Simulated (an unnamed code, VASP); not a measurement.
**One calculation of BN, two programs**

File INCAR:

```
  PREC = Accurate
  ENCUT = 520
  EDIFF = 1E-6
  ISMEAR = 0
  SIGMA = 0.05
  LREAL = False
  LASPH = True
  NELM = 100
  ALGO = Normal
  ISIF = 2
  LWAVE = False
  LCHARG = False
  GGA = CA
  NBANDS = 16
```

KPOINTS

```
regular mesh
0
Gamma
  12 12 4
```

POSCAR

```
BN
1.0
    2.5267147555      0.0000000000      0.0000000000
   -1.2633573778      2.1881991664      0.0000000000
    0.0000000000      0.0000000000      5.8463126013
B N
2 2
Direct
    0.3333333333      0.6666666667      0.2500000000
    0.6666666667      0.3333333333      0.7500000000
    0.3333333333      0.6666666667      0.7500000000
    0.6666666667      0.3333333333      0.2500000000
```

Input for the unnamed code:

```yaml
crystal:
  lattice:
    - [2.5267147555, 0.0, 0.0]
    - [-1.2633573778, 2.1881991664, 0.0]
    - [0.0, 0.0, 5.8463126013]
  atoms:
    - { symbol: B, position: [0.3333333333, 0.6666666667, 0.25] }
    - { symbol: B, position: [0.6666666667, 0.3333333333, 0.75] }
    - { symbol: "N", position: [0.3333333333, 0.6666666667, 0.75] }
    - { symbol: "N", position: [0.6666666667, 0.3333333333, 0.25] }
basis:
  ecutwfc: 520.0
kpoints:
  mp_grid: { grid: [12, 12, 4] }
hamiltonian:
  xc: lda
  pseudopotentials: { kind: paw, paw: { folder: soft_1 } }
scf:
  occupations: { method: gaussian, width: 0.05 }
output:
  forces: true
  stress: true
  eigenvalues: true
```

Alike in both runs: task single point; functional LDA; k mesh 12 × 12 × 4; occupations gaussian, width 0.05 eV; no spin polarisation.

```csv
,VASP,unnamed code
version,VASP 6.6.1,unnamed code
potentials or method,"VASP PAW LDA potentials, release 64 (B, N), cutoff 520 eV","scalar-relativistic, plane waves, PAW"
valence electrons in the cell,16,16
```

|  | VASP | unnamed code | unnamed code less VASP |
| --- | --- | --- | --- |
| gap on the k mesh at the Fermi level (eV) | 3.86 | 3.87 | +0.011 |
| least direct gap on the mesh (eV) | 4.08 | 4.09 | +0.010 |
| pressure (GPa) | -9.3 | -9.9 | -0.64 |
| traceless stress, the component that is largest in VASP (GPa) | 14.12 | 14.95 | +0.824 |

LDA's correlation is that of Perdew and Zunger in VASP and of Perdew and Wang (1992) in the unnamed code.

Run times:

|  | unnamed code | VASP |
| --- | --- | --- |
| wall time | 1.2 s | not given |
| run on | 1 thread | 1 core |
| processor | Intel Xeon 6975P-C (Granite Rapids) | Intel Xeon 6975P-C (Granite Rapids) |
| launch command | `dft run input.yaml --threads 1 --pin off --max-ram 2048MiB --backend cpu --events-out ev --progress --plain --runs-dir out` | `mpirun -np 1 vasp_std > vasp.out` |

Each time is that of a single run on a host shared with other jobs, which can slow it. A time includes anything else that the run computed. The unnamed code was a development build. These times show the scale of the cost.
